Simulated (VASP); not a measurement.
NiN2:

```
Ni N
1.0
     4.16718    0.00000    0.00000
     0.00000    4.29406    0.00000
     0.00000    0.00000    2.80483
Ni N
2 4
Direct
  0.50000 0.50000 0.50000
  0.00000 0.00000 0.00000
  0.22500 0.82500 0.50000
  0.72500 0.67500 0.00000
  0.77500 0.17500 0.50000
  0.27500 0.32500 0.00000
```

* Program: VASP 6.6.1
* Task: relaxation of cell and atoms
* Functional: PBE
* Potentials or basis: VASP PAW PBE potentials, release 64 (Ni, N)
* Cutoff: 600 eV
* k mesh: 4 × 4 × 6
* Occupations: gaussian, width 0.1 eV
* Spin: no spin polarisation

At the start: pressure 21.6 GPa; volume 8.36 Å³/atom.

**Question.** Where does the relaxation end?

**Answer.** Over 43 steps the energy falls by 1184.0 meV/atom; space group Pnnm (No. 58, to 0.05 Å).

Step by step:
```
step  energy change (eV)  largest force (eV/Å)  pressure (GPa)  volume (Å³)
   1              0.0000                0.7201           21.62        50.19
   3             -0.3656                0.6369           -3.59        55.03
   5             -1.2760                1.8814          -10.89        53.81
   7             42.9613              124.9272          493.69        38.12
   9             -0.1062                4.0404           50.57        45.25
  11             -0.1465                4.0741           51.29        45.29
  13             -0.2051                4.0921           52.23        45.40
  15             -0.5572                3.9005           45.39        46.03
  17             -1.6334                3.2002           22.84        48.61
  19             -2.5215                3.3166          -19.80        59.78
  21             -3.0616                1.7909           -8.70        56.61
  23             -3.6516                1.1895           -1.97        57.12
  25             -5.6143                1.2732          -11.29        56.87
  27             -6.3959                1.8909           -9.43        55.11
  29             -6.8521                2.2501            4.32        52.27
  31             -6.9593                0.5384           -2.14        51.96
  33             -7.0168                0.3505           -2.00        51.60
  35             -7.0828                0.2561           -0.56        50.57
  37             -7.0936                0.2889           -1.64        50.26
  39             -7.0998                0.0580            0.49        49.92
  41             -7.1009                0.0674            0.58        49.91
  43             -7.1042                0.0222           -0.33        50.17
```

Final structure:
```yaml
crystal:
  lattice:
    - [3.76491, 0.00000, 0.00000]
    - [0.00000, 4.63672, 0.00000]
    - [0.00000, 0.00000, 2.87410]
  atoms:
    - { symbol: Ni, position: [0.50000, 0.50000, 0.50000] }
    - { symbol: Ni, position: [0.00000, 0.00000, 0.00000] }
    - { symbol: N, position: [0.36844, 0.91549, 0.50000] }
    - { symbol: N, position: [0.86844, 0.58451, 0.00000] }
    - { symbol: N, position: [0.63156, 0.08451, 0.50000] }
    - { symbol: N, position: [0.13156, 0.41549, 0.00000] }
```

Caveat: the k points lie up to 0.42 Å⁻¹ apart in the final cell; the run has no spin polarisation.

The PBE cell relaxation behind this (6 atoms in its input) needed 11 min of wall time on one MPI rank of Intel Xeon 6975P-C (Granite Rapids). The command was `mpirun -np 1 vasp_std > vasp.out`. The host was shared with other jobs.
